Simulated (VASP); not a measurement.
# InGa3AsP (P6mm) in VASP: notebook

InGa3AsP is run at these levels: PBE; tasks: single point.

All numbers are computed with VASP 6.6.1; they aren't measurements. Logs are shortened: lines on timing, memory, paths and dates and some standing lists are left out, and cuts for length are marked.

### 1 The cell of the first run

It takes space group P6mm (No. 183, hexagonal). Conventional cell: a = 4.014 Å, b = 4.014 Å, c = 9.074 Å, α = 90.00°, β = 90.00°, γ = 120.00°. In (site symmetry 6mm) has 6 Ga at 2.15 Å and 1 As at 2.80 Å within 2.8 Å. Ga (site symmetry 2mm) has 4 Ga at 2.01 Å and 2 In at 2.15 Å within 2.7 Å. Within 3.1 Å of P (site symmetry 6mm) lie 1 As at 2.34 Å. Within 3.1 Å of As (site symmetry 6mm) lie 1 P at 2.34 Å and 1 In at 2.80 Å.

The cell was generated, and may not be a known phase.

### 2 Single point, PBE

Input file INCAR:

```
SYSTEM = InGa3AsP
PREC = Accurate
ENCUT = 520
EDIFF = 1E-6
ISMEAR = 0
SIGMA = 0.1
LREAL = .False.
LASPH = .True.
NELM = 100
ALGO = Normal
ISIF = 2
LWAVE = .False.
LCHARG = .False.
GGA = PE
NBANDS = 40
```

Input file KPOINTS:

```
regular mesh
0
Gamma
  6 6 2
  0 0 0
```

Input file POSCAR:

```
InGa3AsP
1.0
    4.0144350400      0.0000000000      0.0000000000
   -2.0072175200      3.4766027300      0.0000000000
    0.0000000000      0.0000000000      9.0739256100
In Ga P As
1 3 1 1
Direct
    0.0000000000      0.0000000000      0.0452829800
    0.5000000000      0.0000000000      0.1307244900
    0.0000000000      0.5000000000      0.1307244900
    0.5000000000      0.5000000000      0.1307244900
    0.0000000000      0.0000000000      0.4785698900
    0.0000000000      0.0000000000      0.7368646800
```

Potentials or basis: VASP PAW PBE potentials, release 64 (In_d, Ga_d, P, As).

Started as:

```sh
$ cat potpaw_PBE.64/In_d/POTCAR potpaw_PBE.64/Ga_d/POTCAR potpaw_PBE.64/P/POTCAR potpaw_PBE.64/As/POTCAR > POTCAR
$ mpirun -np 1 vasp_std > vasp.out
```

OUTCAR:

```text
SYSTEM = InGa3AsP
   PREC = Accurate
   ENCUT = 520
   EDIFF = 1E-6
   ISMEAR = 0
   LREAL = .False.
   LASPH = .True.
   NELM = 100
   ISIF = 2
   GGA = PE

 ion  position               nearest neighbor table
   1  0.000  0.000  0.045-   2 2.15   2 2.15   4 2.15   3 2.15   3 2.15   4 2.15   6 2.80
   2  0.500  0.000  0.131-   3 2.01   4 2.01   4 2.01   3 2.01   1 2.15   1 2.15
   3  0.000  0.500  0.131-   4 2.01   4 2.01   2 2.01   2 2.01   1 2.15   1 2.15
   4  0.500  0.500  0.131-   3 2.01   3 2.01   2 2.01   2 2.01   1 2.15   1 2.15
   5  0.000  0.000  0.479-   6 2.34
   6  0.000  0.000  0.737-   5 2.34   1 2.80

  LATTYP: Found a hexagonal cell.
 ALAT       =     4.0144350400
 C/A-ratio  =     2.2603244341

  Lattice vectors:

 A1 = (   4.0144350400,   0.0000000000,   0.0000000000)
 A2 = (  -2.0072175200,   3.4766027300,   0.0000000000)
 A3 = (   0.0000000000,   0.0000000000,   9.0739256100)

Analysis of symmetry for initial positions (statically):
=====================================================================
 Subroutine PRICEL returns:
 Original cell was already a primitive cell.

 Routine SETGRP: Setting up the symmetry group for a
 hexagonal supercell.

 Subroutine GETGRP returns: Found 12 space group operations
 (whereof 12 operations were pure point group operations)
 out of a pool of 24 trial point group operations.

The static configuration has the point symmetry C_6v.

Analysis of symmetry for dynamics (positions and initial velocities):
=====================================================================
 Subroutine PRICEL returns:
 Original cell was already a primitive cell.

 Routine SETGRP: Setting up the symmetry group for a
 hexagonal supercell.

 Subroutine GETGRP returns: Found 12 space group operations
 (whereof 12 operations were pure point group operations)
 out of a pool of 24 trial point group operations.

The dynamic configuration has the point symmetry C_6v.

 Subroutine INISYM returns: Found 12 space group operations
 (whereof 12 operations are pure point group operations),
 and found     1 'primitive' translations

----------------------------------------------------------------------------------------

                                     Primitive cell

  volume of cell :     126.6411

  direct lattice vectors                    reciprocal lattice vectors
[... 86 lines left out ...]
   EDIFFG = 0.1E-04   stopping-criterion for IOM
   NSW    =      0    number of steps for IOM
   IBRION =     -1    ionic relax: 0-MD 1-quasi-New 2-CG
   NFREE  =      0    steps in history (QN), initial steepest desc. (CG)
   ISIF   =      2    stress and relaxation
   ISYM   =      2    0-nonsym 1-usesym 2-fastsym
   POTIM  = 0.5000    time-step for ionic-motion
   TEBEG  =    0.0;   TEEND  =   0.0 temperature during run
   PSTRESS=    0.0 pullay stress
   NELECT =      62.0000    total number of electrons
   NUPDOWN=      -1.0000    fix difference up-down
   EMIN   =  10.00;   EMAX   =-10.00  energy-range for DOS
   EFERMI =   0.00;   METHOD = LEGACY
   ISMEAR =     0;   SIGMA  =   0.10  broadening in eV -4-tet -1-fermi 0-gaus
   EFERMI_NEDOS =   21; number of points for ismear=-14 and -15
   IALGO  =     38    algorithm
   IMIX   =      4    mixing-type and parameters
     AMIX     =   0.40;   BMIX     =  1.00
     AMIX_MAG =   1.60;   BMIX_MAG =  1.00
  volume/ion in A,a.u.               =      21.11       142.44
  Fermi-wavevector in a.u.,A,eV,Ry     =   1.290270  2.438256 22.650922  1.664796
  Thomas-Fermi vector in A             =   2.422112
   LORBIT       =      0    0 simple, 1 ext, 2 COOP (PROOUT), +10 PAW based schemes
   GGA     = PE    functional components
   LHFCALC =     F    Hartree Fock is set to
   AEXX    =    0.0000 exact exchange contribution
   IVDW    =     0    specifies the selected vdW correction
   LEPSILON=     F    determine dielectric tensor
   LRPA    =     F    only Hartree local field effects (RPA)
 non-spin polarized calculation
 Gauss-broadening in eV      SIGMA  =   0.10
  energy-cutoff  :      520.00
  volume of cell :      126.64
 maximum number of plane-waves:      3435
 NGX is ok and might be reduce to    30

 number of electron      61.9999975 magnetization

 Free energy of the ion-electron system (eV)
  ---------------------------------------------------
  ext. energy  EPLUGINS =         0.00000000
  ---------------------------------------------------
  free energy    TOTEN  =         1.82262630 eV

  energy without entropy =        1.83630967  energy(sigma->0) =        1.82946799

 E-fermi :   5.4729     XC(G=0):  -9.7386

 val. band max:        5.4479784868   @ k =   0.1667   0.0000   0.5000
 cond. band min:       5.5190775577   @ k =   0.1667   0.0000   0.0000
 fundamental gap:      0.0710990709
 Fermi energy:         5.4728786837

 k-point     1 :       0.0000    0.0000    0.0000
  band No.  band energies     occupation
      1     -15.7168      2.00000
      2     -15.4305      2.00000
      3     -15.4305      2.00000
      4     -14.6281      2.00000
      5     -14.0951      2.00000
      6     -13.5585      2.00000
[... 591 lines left out ...]
     39      12.1527      0.00000
     40      13.3306      0.00000

------------------------ aborting loop because EDIFF is reached ----------------------------------------

  FORCE on cell =-STRESS in cart. coord.  units (eV):
  Direction    XX          YY          ZZ          XY          YZ          ZX
  --------------------------------------------------------------------------------------
  -------------------------------------------------------------------------------------
  Total       83.4023751     83.4023753      4.9929363     -0.0000000      0.0000000     -0.0000000
  in kB     1055.1501980   1055.1502001     63.1672385     -0.0000000      0.0000000     -0.0000000
  external PRESSURE =     724.4892122 kB  Pullay stress =       0.0000000 kB

 VOLUME and BASIS-vectors are now :
 -----------------------------------------------------------------------------
  energy-cutoff  :      520.00
  volume of cell :      126.64
      direct lattice vectors                 reciprocal lattice vectors
     4.014435040  0.000000000  0.000000000     0.249101054  0.143818560  0.000000000
    -2.007217520  3.476602730  0.000000000     0.000000000  0.287637121  0.000000000
     0.000000000  0.000000000  9.073925610     0.000000000  0.000000000  0.110205885

 POSITION                                       TOTAL-FORCE (eV/Angst)
 -----------------------------------------------------------------------------------
      0.00000      0.00000      0.41089         0.000000      0.000000    -15.821631
      2.00722      0.00000      1.18618        -0.000000      0.000000      5.544841
     -1.00361      1.73830      1.18618         0.000000     -0.000000      5.544841
      1.00361      1.73830      1.18618        -0.000000     -0.000000      5.544841
      0.00000      0.00000      4.34251         0.000000      0.000000      2.252815
      0.00000      0.00000      6.68626         0.000000      0.000000     -3.065707
 -----------------------------------------------------------------------------------
    total drift:                               -0.000000     -0.000001      0.003720

  FREE ENERGIE OF THE ION-ELECTRON SYSTEM (eV)
  ---------------------------------------------------
  free  energy   TOTEN  =         1.8226262982 eV

  energy  without entropy=        1.8363096727  energy(sigma->0) =        1.82946799
```

Wall time 2.6 min (1 thread of AMD EPYC 7R13, shared host); peak memory 0.28 GiB.

What came out:

| Quantity | Value |
| --- | --- |
| Free energy | 1.8226 eV |
| Pressure | 72.4 GPa |
| Largest force | 15.822 eV/Å |
| Band gap on the k mesh | zero (bands 31 and 32 overlap by 1.39 eV) |

Forces on the atoms (eV/Å):
```
In    0.000   0.000 -15.822
Ga    0.000   0.000   5.545
Ga    0.000   0.000   5.545
Ga    0.000   0.000   5.545
P     0.000   0.000   2.253
As    0.000   0.000  -3.066
```

Stress tensor (GPa, compression positive):
```
105.52   0.00   0.00
  0.00 105.52   0.00
  0.00   0.00   6.32
```

Levels at points of the mesh, in eV from the Fermi level:
```tsv
k point	band 29	band 30	band 31	band 32	band 33	band 34
(0.00, 0.00, 0.00)	0.22	0.22	0.26	0.26	1.32	2.03
(0.50, 0.00, 0.00)	-2.58	-2.14	-0.40	-0.05	1.08	2.65
(0.00, 0.00, 0.50)	0.17	0.17	0.26	0.26	0.69	1.42
(0.50, 0.00, 0.50)	-2.16	-0.67	-0.53	-0.52	1.54	1.98
```

Caveat: the stress differs along the axes, from 6 to 106 GPa; spin-orbit coupling is left out, which moves the levels of the heavy elements; forces of over 1 eV/Å act on the atoms, so gaps and moduli don't describe the material at rest.

### 3 Single point, PBE

This run uses another cell than the first one, of 34.24 Å³/atom.

Input file INCAR:

```
SYSTEM = InGa3AsP
PREC     = Accurate       ! precision mode
ENCUT    = 520            ! plane-wave cutoff, eV
EDIFF    = 1E-7           ! SCF threshold, eV
ISMEAR   = 0              ! smearing method
SIGMA    = 0.1            ! smearing width, eV
LREAL    = .FALSE.        ! projectors in reciprocal space
LASPH    = .TRUE.         ! aspherical terms in the spheres
NELM     = 80             ! most SCF steps
ALGO     = Normal         ! electronic algorithm
ISIF     = 2              ! what is computed and relaxed
LWAVE    = .FALSE.        ! write WAVECAR
LCHARG   = .FALSE.        ! write CHGCAR
GGA      = PE             ! functional
NBANDS   = 40             ! bands
```

Input file KPOINTS:

```
regular mesh
0
G
  6 6 2
  0 0 0
```

Input file POSCAR:

```
InGa3AsP
1.0
    5.3364470101      0.0000000000      0.0000000000
   -2.6682235050      4.6214986767      0.0000000000
    0.0000000000      0.0000000000      8.3299977049
In Ga P As
1 3 1 1
Direct
    0.0000000000      0.0000000000      0.0032267817
    0.5000000000      0.0000000000      0.2011665100
    0.0000000000      0.5000000000      0.2011665100
    0.5000000000      0.5000000000      0.2011665100
    0.0000000000      0.0000000000      0.3964311070
    0.0000000000      0.0000000000      0.6497336013
```

Potentials or basis: VASP PAW PBE potentials, release 64 (In_d, Ga_d, P, As).

Started as:

```sh
$ cat potpaw_PBE.64/In_d/POTCAR potpaw_PBE.64/Ga_d/POTCAR potpaw_PBE.64/P/POTCAR potpaw_PBE.64/As/POTCAR > POTCAR
$ mpirun -np 1 vasp_std > vasp.out
```

Run time: 4.5 min. Hardware: 1 thread of AMD EPYC 7R13, shared host; peak memory 0.38 GiB.

It converged, with:

```yaml
Free_energy: -18.5906 eV
Pressure: 0.1 GPa
Largest_force: 0.059 eV/Å
Band_gap_on_the_k_mesh: zero (bands 31 and 32 overlap by 1.89 eV)
```

Forces on the atoms (eV/Å):
```
In   0.000  0.000 -0.009
Ga   0.000  0.000  0.002
Ga   0.000  0.000  0.002
Ga   0.000  0.000  0.002
P    0.000  0.000 -0.056
As   0.000  0.000  0.059
```

Levels at points of the mesh, in eV from the Fermi level:
```
           k point  band 27  band 28  band 29  band 30  band 31  band 32  band 33  band 34  band 35  band 36
(0.00, 0.00, 0.00)    -2.72    -2.53    -2.33    -2.33    -0.65    -0.65     0.81     1.00     1.00     1.91
(0.50, 0.00, 0.00)    -2.57    -1.87    -1.56    -1.04    -0.19     0.40     1.82     1.82     2.56     3.00
(0.00, 0.00, 0.50)    -2.72    -2.49    -2.33    -2.33    -1.04    -1.04     0.71     1.79     1.79     3.29
(0.50, 0.00, 0.50)    -3.68    -2.78    -1.77    -0.23     0.86     0.99     1.24     1.73     2.22     3.31
```

Caveat: the k points lie up to 0.38 Å⁻¹ apart, too coarse for converged energies and pressures of a metal; spin-orbit coupling is left out, which moves the levels of the heavy elements.

### 4 Single point, PBE

This run uses another cell than the first one, of 33.21 Å³/atom.

Input file INCAR:

```
SYSTEM = InGa3AsP
ALGO = Normal
EDIFF = 1E-6
ENCUT = 520
GGA = PE
ISIF = 2
ISMEAR = 0
LASPH = .True.
LCHARG = .True.
LELF = .True.
LREAL = .False.
LVHAR = .True.
LWAVE = .False.
NBANDS = 40
NELM = 80
PREC = Accurate
SIGMA = 0.1
```

Input file KPOINTS:

```
k-points
0
Gamma
  12 12 6
  0 0 0
```

Input file POSCAR:

```
InGa3AsP
1.0
    5.3623147320      0.0000000000      0.0000000000
   -2.6811573660      4.6439007810      0.0000000000
    0.0000000000      0.0000000000      8.0015830043
In Ga P As
1 3 1 1
Direct
    0.0000000000      0.0000000000      0.0013927545
    0.5000000000      0.0000000000      0.2022978998
    0.0000000000      0.5000000000      0.2022978998
    0.5000000000      0.5000000000      0.2022978998
    0.0000000000      0.0000000000      0.3896409338
    0.0000000000      0.0000000000      0.6549636324
```

Started as:

```sh
$ cat potpaw_PBE.64/In_d/POTCAR potpaw_PBE.64/Ga_d/POTCAR potpaw_PBE.64/P/POTCAR potpaw_PBE.64/As/POTCAR > POTCAR
$ mpirun -np 1 vasp_std > vasp.out
```

Run time: 17 min. Hardware: 1 thread of AMD EPYC 7R13, shared host; peak memory 0.71 GiB.

Results (log left out):

```yaml
Free_energy: -18.7349 eV
Pressure: 0.1 GPa
Largest_force: 0.047 eV/Å
Band_gap_on_the_k_mesh: zero (bands 31 and 32 overlap by 1.88 eV)
```

Forces on the atoms (eV/Å):
```
In   0.000  0.000 -0.010
Ga   0.000  0.000  0.003
Ga   0.000  0.000  0.003
Ga   0.000  0.000  0.003
P    0.000  0.000 -0.046
As   0.000  0.000  0.047
```

Stress tensor (GPa, compression positive):
```
0.05 0.00 0.00
0.00 0.05 0.00
0.00 0.00 0.13
```

Levels at points of the mesh, in eV from the Fermi level:
```tsv
k point	band 27	band 28	band 29	band 30	band 31	band 32	band 33	band 34	band 35	band 36
(0.00, 0.00, 0.00)	-2.85	-2.55	-2.55	-2.38	-0.64	-0.64	0.79	0.83	0.83	1.95
(0.50, 0.00, 0.00)	-2.62	-1.64	-1.56	-1.14	-0.08	0.22	1.71	1.73	2.34	2.73
(0.00, 0.00, 0.50)	-2.85	-2.78	-2.54	-2.54	-1.16	-1.16	0.69	1.86	1.86	3.28
(0.50, 0.00, 0.50)	-3.92	-2.90	-1.86	-0.15	0.72	0.91	1.16	1.72	2.10	3.02
```

Caveat: spin-orbit coupling is left out, which moves the levels of the heavy elements.

### 5 The runs side by side

```csv
cell,k mesh,gap on the mesh (eV),pressure (GPa),largest force (eV/Å)
"a = 4.014, b = 4.014, c = 9.074 Å, angles 90.0, 90.0, 120.0°, 6 atoms, atomic positions A",6 × 6 × 2,none,72.4,15.82
"a = 5.336, b = 5.336, c = 8.330 Å, angles 90.0, 90.0, 120.0°, 6 atoms, atomic positions B",6 × 6 × 2,none,0.1,0.06
"a = 5.362, b = 5.362, c = 8.002 Å, angles 90.0, 90.0, 120.0°, 6 atoms, atomic positions C",12 × 12 × 6,none,0.1,0.05
```

Alike in all rows: task single point; level PBE; potentials or basis VASP PAW PBE potentials, release 64 (In_d, Ga_d, P, As); no spin polarisation; cutoff (eV) 520; smearing gaussian 0.1 eV.

Caveats: some runs use coarse meshes; spin-orbit coupling is left out, which moves the levels of the heavy elements; the stress differs along the axes, from 6 to 106 GPa (at least some runs); forces of over 1 eV/Å act on the atoms, so gaps and moduli don't describe the material at rest (at least some runs).

Absolute energies hang on the potentials; compare differences alone.

The gap in the log of VASP goes by the Fermi energy; the results here count the filled bands.